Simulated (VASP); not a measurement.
# LiGeBr3 (P4/mbm) in VASP: further runs, part 2 of 2

VASP 6.6.1. The steps go on from the part before.

## Step 3: Single point, PBE

INCAR reads:

```
PREC     = Accurate       # precision mode
ENCUT    = 520            # plane-wave cutoff, eV
EDIFF    = 1E-7           # SCF threshold, eV
ISMEAR   = 0              # smearing method
SIGMA    = 0.01           # smearing width, eV
LREAL    = False          # projectors in reciprocal space
LASPH    = True           # aspherical terms in the spheres
NELM     = 60             # most SCF steps
ALGO     = Normal         # electronic algorithm
ISIF     = 2              # what is computed and relaxed
LWAVE    = False          # write WAVECAR
LCHARG   = False          # write CHGCAR
GGA      = PE             # functional
NBANDS   = 49             # bands
```

KPOINTS reads:

```
Automatic mesh
0
Gamma
  4 4 6
```

POSCAR reads:

```
LiGeBr3
1.0
    7.5555527626      0.0000000000      0.0000000000
    0.0000000000      7.5555527626      0.0000000000
    0.0000000000      0.0000000000      5.3716865907
Li Ge Br
2 2 6
Direct
    0.0000000000      0.5000000000      0.5000000000
    0.5000000000      0.0000000000      0.5000000000
    0.5000000000      0.5000000000      0.0000000000
    0.0000000000      0.0000000000      0.0000000000
    0.8354713206      0.3354713206      0.0000000000
    0.6645286794      0.8354713206      0.0000000000
    0.5000000000      0.5000000000      0.5000000000
    0.1645286794      0.6645286794      0.0000000000
    0.3354713206      0.1645286794      0.0000000000
    0.0000000000      0.0000000000      0.5000000000
```

Potentials or basis: VASP PAW PBE potentials, release 64 (Li_sv, Ge_d, Br).

Started as:

```sh
$ cat potpaw_PBE.64/Li_sv/POTCAR potpaw_PBE.64/Ge_d/POTCAR potpaw_PBE.64/Br/POTCAR > POTCAR
$ mpirun -np 1 vasp_std > vasp.out
```

OUTCAR:

```text
PREC = Accurate
   ENCUT = 520
   EDIFF = 1E-7
   ISMEAR = 0
   LREAL = False
   LASPH = True
   NELM = 60
   ISIF = 2
   GGA = PE

 ion  position               nearest neighbor table
   1  0.000  0.500  0.500-
   2  0.500  0.000  0.500-
   3  0.500  0.500  0.000-   7 2.69   7 2.69   5 2.82   8 2.82   9 2.82   6 2.82
   4  0.000  0.000  0.000-  10 2.69  10 2.69   8 2.82   9 2.82   5 2.82   6 2.82
   5  0.835  0.335  0.000-   3 2.82   4 2.82
   6  0.665  0.835  0.000-   3 2.82   4 2.82
   7  0.500  0.500  0.500-   3 2.69   3 2.69
   8  0.165  0.665  0.000-   3 2.82   4 2.82
   9  0.335  0.165  0.000-   3 2.82   4 2.82
  10  0.000  0.000  0.500-   4 2.69   4 2.69

  LATTYP: Found a simple tetragonal cell.
 ALAT       =     7.5555527626
 C/A-ratio  =     0.7109587822

  Lattice vectors:

 A1 = (   7.5555527626,   0.0000000000,   0.0000000000)
[... 198 lines left out ...]
 fundamental gap:      0.9858138892
 Fermi energy:         1.6515167349

 k-point     1 :       0.0000    0.0000    0.0000
  band No.  band energies     occupation
      1     -46.7311      2.00000
      2     -46.7311      2.00000
      3     -23.6750      2.00000
      4     -23.6734      2.00000
      5     -23.6699      2.00000
      6     -23.6694      2.00000
[... 1237 lines left out ...]
     48       5.7226      0.00000
     49       7.2122      0.00000

------------------------ aborting loop because EDIFF is reached ----------------------------------------

  FORCE on cell =-STRESS in cart. coord.  units (eV):
  Direction    XX          YY          ZZ          XY          YZ          ZX
  --------------------------------------------------------------------------------------
  -------------------------------------------------------------------------------------
  Total       -0.0074649     -0.0074649      0.0199232      0.0000000     -0.0000000      0.0000000
  in kB       -0.0390024     -0.0390024      0.1040940      0.0000000     -0.0000000      0.0000000
  external PRESSURE =       0.0086964 kB  Pullay stress =       0.0000000 kB

 VOLUME and BASIS-vectors are now :
 -----------------------------------------------------------------------------
  energy-cutoff  :      520.00
  volume of cell :      306.65
      direct lattice vectors                 reciprocal lattice vectors
     7.555552763  0.000000000  0.000000000     0.132352990  0.000000000  0.000000000
     0.000000000  7.555552763  0.000000000     0.000000000  0.132352990  0.000000000
     0.000000000  0.000000000  5.371686591     0.000000000  0.000000000  0.186161270

 POSITION                                       TOTAL-FORCE (eV/Angst)
 -----------------------------------------------------------------------------------
      0.00000      3.77778      2.68584         0.000000      0.000000     -0.000000
      3.77778      0.00000      2.68584         0.000000      0.000000     -0.000000
      3.77778      3.77778      0.00000         0.000000      0.000000     -0.000000
      0.00000      0.00000      0.00000         0.000000      0.000000     -0.000000
      6.31245      2.53467      0.00000         0.001106      0.001106     -0.000000
      5.02088      6.31245      0.00000        -0.001106      0.001106      0.000000
      3.77778      3.77778      2.68584         0.000000      0.000000     -0.000000
      1.24311      5.02088      0.00000        -0.001106     -0.001106      0.000000
      2.53467      1.24311      0.00000         0.001106     -0.001106     -0.000000
      0.00000      0.00000      2.68584         0.000000      0.000000     -0.000000
 -----------------------------------------------------------------------------------
    total drift:                                0.000000      0.000000      0.000000

  FREE ENERGIE OF THE ION-ELECTRON SYSTEM (eV)
  ---------------------------------------------------
  free  energy   TOTEN  =       -30.5612097586 eV

  energy  without entropy=      -30.5612097586  energy(sigma->0) =      -30.56120976
```

stdout:

```text
POSCAR found type information on POSCAR LiGeBr
 POSCAR found :  3 types and      10 ions
 scaLAPACK will be used
 LDA part: xc-table for (Slater+PW92), standard interpolation
 POSCAR, INCAR and KPOINTS ok, starting setup
 FFT: planning ... GRIDC
 FFT: planning ... GRID_SOFT
 FFT: planning ... GRID
 WAVECAR not read
 entering main loop
```

It took 7.1 min on 1 thread of Intel Xeon Platinum 8488C (Sapphire Rapids), shared host; peak memory 0.53 GiB.

Results:

```
Free energy            : -30.5612 eV
Band gap on the k mesh : 0.99 eV
```

Caveat: the cutoff is under 1.25 times the usual one of these potentials, so pressure, stress and relaxed cells hold a basis-set (Pulay) error. A k mesh can miss the band edges.
